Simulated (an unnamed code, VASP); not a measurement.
# SiO2 in VASP and in the unnamed code

```
CELL_PARAMETERS angstrom
5.07972 0.00000 0.00000
-2.53986 4.39916 0.00000
0.00000 0.00000 5.55901
ATOMIC_POSITIONS crystal
Si 0.48887 0.00000 0.00000
Si 0.51113 0.51113 0.33333
Si 0.00000 0.48887 0.66667
O 0.41546 0.23157 0.14718
O 0.23157 0.41546 0.51949
O 0.76843 0.18389 0.81384
O 0.58454 0.81611 0.18616
O 0.81611 0.58454 0.48051
O 0.18389 0.76843 0.85282
```

Change from the starting cell: mode 1 (-64.3 1/cm) frozen in, largest displacement +0.163 Å.

Alike in both runs: task single point; functional PBEsol; k mesh 6 × 6 × 4; occupations gaussian, width 0.05 eV; no spin polarisation.

```csv
,VASP,unnamed code
version,VASP 6.6.1,unnamed code
potentials or method,"VASP PAW PBE potentials, release 64 (Si, O), cutoff 600 eV","scalar-relativistic, plane waves, PAW"
valence electrons in the cell,48,48
```

```csv
,VASP,unnamed code,unnamed code less VASP
gap on the k mesh at the Fermi level (eV),5.52,5.52,-0.001
least direct gap on the mesh (eV),5.78,5.78,-0.003
pressure (GPa),-1.7,-2.0,-0.29
rms of the force components (eV/Å),0.035,0.035,+0.0006
```

VASP's potentials were made for PBE, not for PBEsol. Atom by atom the forces differ by 0.004 eV/Å (rms over components). The functional is the same, so the differences come from potentials, cutoffs and numerics.

Run times:

- unnamed code: 6.8 s of wall time on 2 threads of an Arm Neoverse V1, started by `dft run input.yaml --threads 2 --pin off --max-ram 5120MiB --backend cpu --events-out ev --progress --plain --runs-dir out`.

Each time is that of a single run on a shared host, so it is rough. A run may also have computed things that aren't shown. The unnamed code was a development build.
